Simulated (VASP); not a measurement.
# Zn (P2_1/m) in VASP: single point with PBEsol

Aim: the single point of Zn with PBEsol.

Program: VASP 6.6.1. These are calculated values, not measurements. Logs are shortened: lines on timing, memory, paths and dates and some standing lists are left out, and cuts for length are marked.

## 1. The cell of the first run

Symmetry: P2_1/m, No. 11, monoclinic system. The conventional cell has a = 2.665 Å, b = 4.947 Å, c = 2.665 Å, α = 90.00°, β = 120.00°, γ = 90.00°. Zn (site symmetry m) has 12 Zn at 2.66 to 3.04 Å within 3.5 Å.

## 2. Single point, PBEsol (atom 1 (Zn) moved by (-0.200, +0.100) A along x and y)

INCAR reads:

```
SYSTEM = Zn
PREC     = Accurate       ! precision mode
ENCUT    = 520            ! plane-wave cutoff, eV
EDIFF    = 1E-6           ! SCF threshold, eV
ISMEAR   = 0              ! smearing method
SIGMA    = 0.15           ! smearing width, eV
LREAL    = .FALSE.        ! projectors in reciprocal space
LASPH    = .TRUE.         ! aspherical terms in the spheres
NELM     = 80             ! most SCF steps
ALGO     = Fast           ! electronic algorithm
ISIF     = 2              ! what is computed and relaxed
LWAVE    = .FALSE.        ! write WAVECAR
LCHARG   = .TRUE.         ! write CHGCAR
GGA      = PS             ! functional
LELF     = .TRUE.         ! ELF
LVHAR    = .TRUE.       
NBANDS   = 19             ! bands
```

KPOINTS reads:

```
regular mesh
0
G
  24 24 10
  0 0 0
```

POSCAR reads:

```
Zn
1.0
    2.6647980532      0.0000000000      0.0000000000
   -1.3323990266      2.3077828100      0.0000000000
    0.0000000000      0.0000000000      4.9467000000
Zn
2
Direct
    0.2799465587      0.7099983006      0.2500000000
    0.6666666667      0.3333333333      0.7500000000
```

Potentials or basis: VASP PAW PBE potentials, release 64 (Zn).

Launch:

```bash
cat potpaw_PBE.64/Zn/POTCAR > POTCAR
mpirun -np 1 vasp_std > vasp.out
```

OUTCAR:

```text
SYSTEM = Zn
   PREC = Accurate
   ENCUT = 520
   EDIFF = 1E-6
   ISMEAR = 0
   LREAL = .FALSE.
   LASPH = .TRUE.
   NELM = 80
   ISIF = 2
   GGA = PS

 ion  position               nearest neighbor table
   1  0.280  0.710  0.250-   2 2.86   2 2.86   2 2.87   2 2.87   2 3.04   2 3.04
   2  0.667  0.333  0.750-   1 2.86   1 2.86   1 2.87   1 2.87   1 3.04   1 3.04

  LATTYP: Found a hexagonal cell.
 ALAT       =     2.6647980532
 C/A-ratio  =     1.8563132745

  Lattice vectors:

 A1 = (   2.6647980532,   0.0000000000,   0.0000000000)
 A2 = (  -1.3323990266,   2.3077828100,   0.0000000000)
 A3 = (   0.0000000000,   0.0000000000,   4.9467000000)

Analysis of symmetry for initial positions (statically):
=====================================================================
 Subroutine PRICEL returns:
 Original cell was already a primitive cell.

 Routine SETGRP: Setting up the symmetry group for a
 hexagonal supercell.

 Subroutine GETGRP returns: Found  4 space group operations
 (whereof  1 operations were pure point group operations)
 out of a pool of 24 trial point group operations.

The static configuration has the point symmetry C_1 .
 The point group associated with its full space group is C_2h.

Analysis of symmetry for dynamics (positions and initial velocities):
=====================================================================
 Subroutine PRICEL returns:
 Original cell was already a primitive cell.

 Routine SETGRP: Setting up the symmetry group for a
 hexagonal supercell.

 Subroutine GETGRP returns: Found  4 space group operations
 (whereof  1 operations were pure point group operations)
 out of a pool of 24 trial point group operations.

The dynamic configuration has the point symmetry C_1 .
 The point group associated with its full space group is C_2h.

 Subroutine INISYM returns: Found  4 space group operations
 (whereof  1 operations are pure point group operations),
 and found     1 'primitive' translations

----------------------------------------------------------------------------------------

                                     Primitive cell

  volume of cell :      30.4211

  direct lattice vectors                    reciprocal lattice vectors
     2.664798053  0.000000000  0.000000000     0.375262958  0.216658170  0.000000000
    -1.332399027  2.307782810  0.000000000     0.000000000  0.433316340  0.000000000
     0.000000000  0.000000000  4.946700000     0.000000000  0.000000000  0.202154972

  length of vectors
     2.664798053  2.664798053  4.946700000     0.433316340  0.433316340  0.202154972

  position of ions in fractional coordinates (direct lattice)
     0.279946559  0.709998301  0.250000000
     0.666666667  0.333333333  0.750000000

  ion indices of the primitive-cell ions
   primitive index   ion index
                 1           1
                 2           2

----------------------------------------------------------------------------------------

 KPOINTS: regular mesh

Automatic generation of k-mesh.
 Grid dimensions read from file:
 generate k-points for:   24   24   10

 Generating k-lattice:

  Cartesian coordinates                     Fractional coordinates (reciprocal lattice)
     0.015635957  0.009027424  0.000000000     0.041666667 -0.000000000  0.000000000
     0.000000000  0.018054847  0.000000000     0.000000000  0.041666667  0.000000000
     0.000000000  0.000000000  0.020215497     0.000000000  0.000000000  0.100000000

  Length of vectors
     0.018054847  0.018054847  0.020215497

  Shift w.r.t. Gamma in fractional coordinates (k-lattice)
     0.000000000  0.000000000  0.000000000

 Subroutine IBZKPT returns following result:
 ===========================================

 Found   1740 irreducible k-points:

 Following reciprocal coordinates:
            Coordinates               Weight
  0.000000  0.000000  0.000000      1.000000
  0.041667  0.000000  0.000000      2.000000
  0.000000  0.041667  0.000000      2.000000
 -0.041667  0.041667  0.000000      2.000000
  0.083333  0.000000  0.000000      2.000000
  0.000000  0.083333  0.000000      2.000000
[... 16 lines left out ...]
  0.333333  0.000000  0.000000      2.000000
  0.000000  0.333333  0.000000      2.000000
 [... further k-points ...]
   k-points           NKPTS =   1740   k-points in BZ     NKDIM =   1740   number of bands    NBANDS=     19
   number of dos      NEDOS =    301   number of ions     NIONS =      2
   total plane-waves  NPLWV =  16000
   dimension x,y,z NGX =    20 NGY =   20 NGZ =   40
   dimension x,y,z NGXF=    40 NGYF=   40 NGZF=   80
   ions per type =               2
   NGX,Y,Z   is equivalent  to a cutoff of  12.48, 12.48, 13.44 a.u.
   NGXF,Y,Z  is equivalent  to a cutoff of  24.95, 24.95, 26.89 a.u.
 SYSTEM =  Zn
   PREC   = accura    normal or accurate (medium, high low for compatibility)
   ISTART =      0    job   : 0-new  1-cont  2-samecut
   ICHARG =      2    charge: 1-file 2-atom 10-const
   ISPIN  =      1    spin polarized calculation?
   LNONCOLLINEAR =      F non collinear calculations
   LSORBIT =      F    spin-orbit coupling
   LASPH  =      T    aspherical Exc in radial PAW
   ENCUT  =  520.0 eV  38.22 Ry    6.18 a.u.   4.95  4.95  9.20*2*pi/ulx,y,z
   NELM   =     80;   NELMIN=  2; NELMDL= -5     # of ELM steps
   EDIFF  = 0.1E-05   stopping-criterion for ELM
   LREAL  =      F    real-space projection
   EDIFFG = 0.1E-04   stopping-criterion for IOM
   NSW    =      0    number of steps for IOM
   IBRION =     -1    ionic relax: 0-MD 1-quasi-New 2-CG
   NFREE  =      0    steps in history (QN), initial steepest desc. (CG)
   ISIF   =      2    stress and relaxation
   ISYM   =      2    0-nonsym 1-usesym 2-fastsym
   POTIM  = 0.5000    time-step for ionic-motion
   TEBEG  =    0.0;   TEEND  =   0.0 temperature during run
   PSTRESS=    0.0 pullay stress
   NELECT =      24.0000    total number of electrons
   NUPDOWN=      -1.0000    fix difference up-down
   EMIN   =  10.00;   EMAX   =-10.00  energy-range for DOS
   EFERMI =   0.00;   METHOD = LEGACY
   ISMEAR =     0;   SIGMA  =   0.15  broadening in eV -4-tet -1-fermi 0-gaus
   EFERMI_NEDOS =   21; number of points for ismear=-14 and -15
   IALGO  =     68    algorithm
   IMIX   =      4    mixing-type and parameters
     AMIX     =   0.40;   BMIX     =  1.00
     AMIX_MAG =   1.60;   BMIX_MAG =  1.00
  volume/ion in A,a.u.               =      15.21       102.65
  Fermi-wavevector in a.u.,A,eV,Ry     =   1.512703  2.858594 31.133805  2.288270
  Thomas-Fermi vector in A             =   2.622592
   LORBIT       =      0    0 simple, 1 ext, 2 COOP (PROOUT), +10 PAW based schemes
   GGA     = PS    functional components
   LHFCALC =     F    Hartree Fock is set to
   AEXX    =    0.0000 exact exchange contribution
   IVDW    =     0    specifies the selected vdW correction
   LEPSILON=     F    determine dielectric tensor
   LRPA    =     F    only Hartree local field effects (RPA)
 non-spin polarized calculation
 RMM-DIIS sequential band-by-band and
 Gauss-broadening in eV      SIGMA  =   0.15
  energy-cutoff  :      520.00
  volume of cell :       30.42
 maximum number of plane-waves:       855
   NGX =  9   NGY =  9   NGZ = 19

 number of electron      24.0000011 magnetization

 Free energy of the ion-electron system (eV)
  ---------------------------------------------------
  ext. energy  EPLUGINS =         0.00000000
  ---------------------------------------------------
  free energy    TOTEN  =        -3.13030403 eV

  energy without entropy =       -3.12615736  energy(sigma->0) =       -3.12823069

 E-fermi :   2.9374     XC(G=0): -11.6991

 val. band max:        2.9328488870   @ k =   0.2917  -0.0833  -0.1000
 cond. band min:       2.9418928163   @ k =   0.4583  -0.0833   0.0000
 fundamental gap:      0.0090439293
 Fermi energy:         2.9373775854

 k-point     1 :       0.0000    0.0000    0.0000
  band No.  band energies     occupation
      1      -7.4767      2.00000
      2      -5.6449      2.00000
      3      -4.9669      2.00000
      4      -4.7250      2.00000
      5      -4.6946      2.00000
      6      -4.6673      2.00000
[... 11 lines left out ...]
     18      21.3062      0.00000
     19      22.3829      0.00000

 k-point     2 :       0.0417    0.0000    0.0000
  band No.  band energies     occupation
      1      -7.4250      2.00000
      2      -5.6217      2.00000
      3      -4.9613      2.00000
      4      -4.7284      2.00000
      5      -4.6856      2.00000
      6      -4.6620      2.00000
[... 11 lines left out ...]
     18      21.1608      0.00000
     19      22.5965      0.00000

 k-point     3 :       0.0000    0.0417    0.0000
  band No.  band energies     occupation
      1      -7.4250      2.00000
      2      -5.6217      2.00000
      3      -4.9612      2.00000
      4      -4.7279      2.00000
      5      -4.6860      2.00000
      6      -4.6639      2.00000
[... 11 lines left out ...]
     18      21.1328      0.00000
     19      22.6169      0.00000

 k-point     4 :      -0.0417    0.0417    0.0000
  band No.  band energies     occupation
      1      -7.4252      2.00000
      2      -5.6224      2.00000
      3      -4.9610      2.00000
      4      -4.7127      2.00000
      5      -4.6992      2.00000
      6      -4.6737      2.00000
[... 407 lines left out ...]
     18      18.0367      0.00000
     19      19.4942      0.00000

 k-point    23 :       0.3333    0.0000    0.0000
  band No.  band energies     occupation
      1      -5.3965      2.00000
      2      -5.2725      2.00000
      3      -5.0002      2.00000
      4      -4.7052      2.00000
      5      -4.6793      2.00000
      6      -4.5486      2.00000
[... 11 lines left out ...]
     18      17.2331      0.00000
     19      19.8917      0.00000

 k-point    24 :       0.0000    0.3333    0.0000
  band No.  band energies     occupation
      1      -5.3984      2.00000
      2      -5.2756      2.00000
      3      -5.0075      2.00000
      4      -4.7103      2.00000
      5      -4.6700      2.00000
      6      -4.5371      2.00000
[... 11 lines left out ...]
     18      17.1820      0.00000
     19      19.9564      0.00000

 [... further k-points ...]

------------------------ aborting loop because EDIFF is reached ----------------------------------------

  FORCE on cell =-STRESS in cart. coord.  units (eV):
  Direction    XX          YY          ZZ          XY          YZ          ZX
  --------------------------------------------------------------------------------------
  -------------------------------------------------------------------------------------
  Total       -0.9768903     -1.0862048     -0.4717540     -0.0993307      0.0000000      0.0000000
  in kB      -51.4495504    -57.2067795    -24.8457062     -5.2314165      0.0000000      0.0000000
  external PRESSURE =     -44.5006787 kB  Pullay stress =       0.0000000 kB

 VOLUME and BASIS-vectors are now :
 -----------------------------------------------------------------------------
  energy-cutoff  :      520.00
  volume of cell :       30.42
      direct lattice vectors                 reciprocal lattice vectors
     2.664798053  0.000000000  0.000000000     0.375262958  0.216658170  0.000000000
    -1.332399027  2.307782810  0.000000000     0.000000000  0.433316340  0.000000000
     0.000000000  0.000000000  4.946700000     0.000000000  0.000000000  0.202154972

 POSITION                                       TOTAL-FORCE (eV/Angst)
 -----------------------------------------------------------------------------------
     -0.20000      1.63852      1.23667         0.075005     -0.032031      0.000000
      1.33240      0.76926      3.71002        -0.075005      0.032031     -0.000000
 -----------------------------------------------------------------------------------
    total drift:                                0.000001     -0.000207     -0.000001

  FREE ENERGIE OF THE ION-ELECTRON SYSTEM (eV)
  ---------------------------------------------------
  free  energy   TOTEN  =        -3.1303040253 eV

  energy  without entropy=       -3.1261573606  energy(sigma->0) =       -3.12823069
```

Run time: 19 min. Hardware: 1 thread of Intel Xeon 8259CL, shared host; peak memory 0.84 GiB.

What came out:

```yaml
Free_energy: -3.1303 eV
Pressure: -4.5 GPa
Largest_force: 0.082 eV/Å
Band_gap_on_the_k_mesh: zero (bands 12 and 13 overlap by 4.53 eV)
```

Forces on the atoms (eV/Å):
```
Zn   0.075 -0.032  0.000
Zn  -0.075  0.032  0.000
```

Levels at points of the mesh, in eV from the Fermi level:
```
           k point  band 10  band 11  band 12  band 13  band 14  band 15
(0.00, 0.00, 0.00)    -7.12    -7.01    -3.65    -3.03    13.61    17.06
(0.50, 0.00, 0.00)    -6.86    -2.76    -2.29     2.84     3.85     3.85
(0.00, 0.50, 0.00)    -6.86    -2.78    -2.27     2.80     3.79     3.89
(0.50, 0.50, 0.00)    -6.87    -2.98    -1.98     2.23     3.02     4.44
(0.00, 0.00, 0.50)    -7.16    -7.14    -7.14     4.58     4.58    18.68
(0.50, 0.00, 0.50)    -6.87    -1.95    -1.95     0.20     0.20     9.94
(0.00, 0.50, 0.50)    -6.87    -1.94    -1.94     0.19     0.19     9.97
(0.50, 0.50, 0.50)    -6.87    -1.70    -1.70    -0.13    -0.13    10.52
```

Caveat: the cell differs from its parent crystal (atom 1 (Zn) moved by (-0.200, +0.100) A along x and y); the cell stands under tension; the PAW data sets were made with another functional, which shifts forces and pressure a little.
